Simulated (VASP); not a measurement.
Set up this calculation in VASP 6.6.1, as the native input.

- Task: single point
- Functional: LDA
- Potentials or basis: VASP PAW LDA potentials, release 64 (Rb_sv, Cl)
- Cutoff: 500 eV
- k mesh: 7 × 7 × 7
- Occupations: fermi-dirac, width 0.05 eV
- Spin: no spin polarisation
- Dipole correction: no
- Further INCAR settings: ALGO = Normal; EDIFF = 1e-06; NBANDS = 15

The structure of RbCl lies in POSCAR:

```
RbCl
1.0
    0.0000000000      3.2071649199      3.2071649199
    3.2071649199      0.0000000000      3.2071649199
    3.2071649199      3.2071649199      0.0000000000
Rb Cl
1 1
Direct
    0.0000000000      0.0000000000      0.0000000000
    0.5000000000      0.5000000000      0.5000000000
```

One way to write it, as run:

INCAR

```
SYSTEM = RbCl
  ALGO = Normal
  EDIFF = 1E-6
  ENCUT = 500
  GGA_COMPAT = .FALSE.
  ISIF = 2
  ISMEAR = -1
  LASPH = .TRUE.
  LCHARG = .TRUE.
  LELF = .TRUE.
  LREAL = .FALSE.
  LVHAR = .TRUE.
  LWAVE = .FALSE.
  NBANDS = 15
  NELM = 120
  PREC = Accurate
  SIGMA = 0.05
```

KPOINTS

```
k-points
0
G
  7 7 7
  0 0 0
```

Potentials or basis: VASP PAW LDA potentials, release 64 (Rb_sv, Cl).

Command:

```sh
$ cat potpaw_LDA.64/Rb_sv/POTCAR potpaw_LDA.64/Cl/POTCAR > POTCAR
$ mpirun -np 1 vasp_std > vasp.out
```

Results of the run:

- Pressure: -0.3 GPa
- Band gap on the k mesh: 4.80 eV

It took 24 s on 1 thread of AMD EPYC 7R43 64-Core Processor (Zen 3), on a shared host, peak memory 0.14 GiB.
